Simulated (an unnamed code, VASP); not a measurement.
**GeN in VASP and in the unnamed code**

File INCAR:

```
SYSTEM = GeN
  ALGO = Normal
  EDIFF = 1E-6
  EDIFFG = -0.01
  ENCUT = 600
  GGA = PE
  IBRION = 2
  ISIF = 3
  ISMEAR = 0
  LASPH = .TRUE.
  LCHARG = .FALSE.
  LREAL = .FALSE.
  LWAVE = .FALSE.
  NELM = 80
  NSW = 100
  PREC = Accurate
  SIGMA = 0.02
```

Contents of KPOINTS:

```
k-points
0
G
  10 10 10
  0 0 0
```

File POSCAR:

```
GeN
1.0
   -1.5475668000      3.8289124000      2.5704006000
    1.5475668000     -3.8289124000      2.5704006000
    1.5475668000      3.8289124000     -2.5704006000
Ge N
2 2
Direct
    0.2707840000      0.6061380000      0.6646460000
    0.9414920000      0.6061380000      0.3353540000
    0.0111500000      0.2625785000      0.7485715000
    0.5140070000      0.2625785000      0.2514285000
```

Input for the unnamed code:

```yaml
crystal:
  lattice:
    - [-1.5475668, 3.8289124, 2.5704006]
    - [1.5475668, -3.8289124, 2.5704006]
    - [1.5475668, 3.8289124, -2.5704006]
  atoms:
    - { symbol: Ge, position: [0.270784, 0.606138, 0.664646] }
    - { symbol: Ge, position: [0.941492, 0.606138, 0.335354] }
    - { symbol: "N", position: [0.01115, 0.2625785, 0.7485715] }
    - { symbol: "N", position: [0.514007, 0.2625785, 0.2514285] }
basis:
  ecutwfc: 420
kpoints:
  mp_grid: { grid: [10, 10, 10] }
hamiltonian:
  xc: pbe
scf:
  occupations: { method: gaussian, width: 0.02 }
output:
  forces: true
  stress: true
  eigenvalues: true
relax:
  adjacent_minimum: "off"
  f_tol: 0.01
  max_steps: 80
  cell: { stress_tol: 0.05 }
```

Alike in both runs: task relaxation of cell and atoms; functional PBE; k mesh 10 × 10 × 10; occupations gaussian, width 0.02 eV; no spin polarisation.

|  | VASP | unnamed code |
| --- | --- | --- |
| version | VASP 6.6.1 | unnamed code |
| potentials or method | VASP PAW PBE potentials, release 64 (Ge_d, N) | scalar-relativistic, plane waves, PAW |
| plane-wave cutoff (eV) | 600 | 420 |
| valence electrons in the cell | 38 | 38 |

```tsv
	VASP	unnamed code	unnamed code less VASP
gap on the k mesh at the Fermi level, each at its own relaxed structure (eV)	0.69	0.66	-0.025
relaxed volume (Å³/atom)	15.20	15.23	+0.032
relaxed length of the cell vector where the two differ most in proportion (Å)	4.862	4.864	+0.0026
```

Cost of the runs:

- unnamed code: 57 s of wall time on 1 thread of an Arm Neoverse V1, started by `dft run input.yaml --threads 1 --pin off --max-ram 3072MiB --backend cpu --events-out ev --progress --plain --runs-dir out`.

Each time is that of a single run on a host shared with other jobs, which can slow it. The unnamed code's time covers its whole relaxation, of 2 steps. The unnamed code was a development build. These times show the scale of the cost.
